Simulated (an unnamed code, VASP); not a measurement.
**Two plane-wave programs on Pd**

The input INCAR:

```
PREC = Accurate ; ENCUT = 520
EDIFF = 1E-7 ; ISMEAR = 0
SIGMA = 0.1 ; LREAL = False
LASPH = True ; NELM = 100
ALGO = Fast ; ISIF = 2
LWAVE = False ; LCHARG = False
GGA = PS ; NBANDS = 72
```

File KPOINTS:

```
regular mesh
0
Gamma
  6 6 6
```

POSCAR

```
Pd
1.0
    3.1909092529      1.8422723161      5.4417835384
   -3.1909092529      1.8422723161      5.4417835384
    0.0000000000     -3.6845446321      5.4417835384
Pd
12
Direct
    0.0101900000      0.6536100000      0.0101900000
    0.0101900000      0.0101900000      0.6536100000
    0.6536100000      0.0101900000      0.0101900000
    0.9898100000      0.3463900000      0.9898100000
    0.3463900000      0.9898100000      0.9898100000
    0.9898100000      0.9898100000      0.3463900000
    0.2211800000      0.6306000000      0.2211800000
    0.2211800000      0.2211800000      0.6306000000
    0.6306000000      0.2211800000      0.2211800000
    0.7788200000      0.3694000000      0.7788200000
    0.3694000000      0.7788200000      0.7788200000
    0.7788200000      0.7788200000      0.3694000000
```

Input for the unnamed code:

```yaml
crystal:
  lattice:
    - [3.1909092529, 1.8422723161, 5.4417835384]
    - [-3.1909092529, 1.8422723161, 5.4417835384]
    - [0.0, -3.6845446321, 5.4417835384]
  atoms:
    - { symbol: Pd, position: [0.01019, 0.65361, 0.01019] }
    - { symbol: Pd, position: [0.01019, 0.01019, 0.65361] }
    - { symbol: Pd, position: [0.65361, 0.01019, 0.01019] }
    - { symbol: Pd, position: [0.98981, 0.34639, 0.98981] }
    - { symbol: Pd, position: [0.34639, 0.98981, 0.98981] }
    - { symbol: Pd, position: [0.98981, 0.98981, 0.34639] }
    - { symbol: Pd, position: [0.22118, 0.6306, 0.22118] }
    - { symbol: Pd, position: [0.22118, 0.22118, 0.6306] }
    - { symbol: Pd, position: [0.6306, 0.22118, 0.22118] }
    - { symbol: Pd, position: [0.77882, 0.3694, 0.77882] }
    - { symbol: Pd, position: [0.3694, 0.77882, 0.77882] }
    - { symbol: Pd, position: [0.77882, 0.77882, 0.3694] }
basis:
  ecutwfc: 420
kpoints:
  mp_grid: { grid: [6, 6, 6] }
hamiltonian:
  xc: pbesol
scf:
  occupations: { method: gaussian, width: 0.1 }
  lower_state_search: "off"
output:
  forces: true
  stress: true
  eigenvalues: true
```

Alike in both runs: task single point; functional PBEsol; k mesh 6 × 6 × 6; occupations gaussian, width 0.1 eV; no spin polarisation.

```csv
,VASP,unnamed code
version,VASP 6.6.1,unnamed code
potentials or method,"VASP PAW PBE potentials, release 64 (Pd)","scalar-relativistic, plane waves, PAW"
plane-wave cutoff (eV),520,420
valence electrons in the cell,120,216
```

|  | VASP | unnamed code | unnamed code less VASP |
| --- | --- | --- | --- |
| gap on the k mesh at the Fermi level (eV) | none | none | - |
| rms of the force components (eV/Å) | 3.726 | 3.761 | +0.0349 |

VASP's potentials were made for PBE, not for PBEsol. Atom by atom the forces differ by 0.115 eV/Å (rms over components). A gap of «none» marks a metal or a gap that the smearing closes. VASP's potentials hold 120 valence electrons a cell and the unnamed code's 216, so a difference there can come from the potentials and not from the codes.
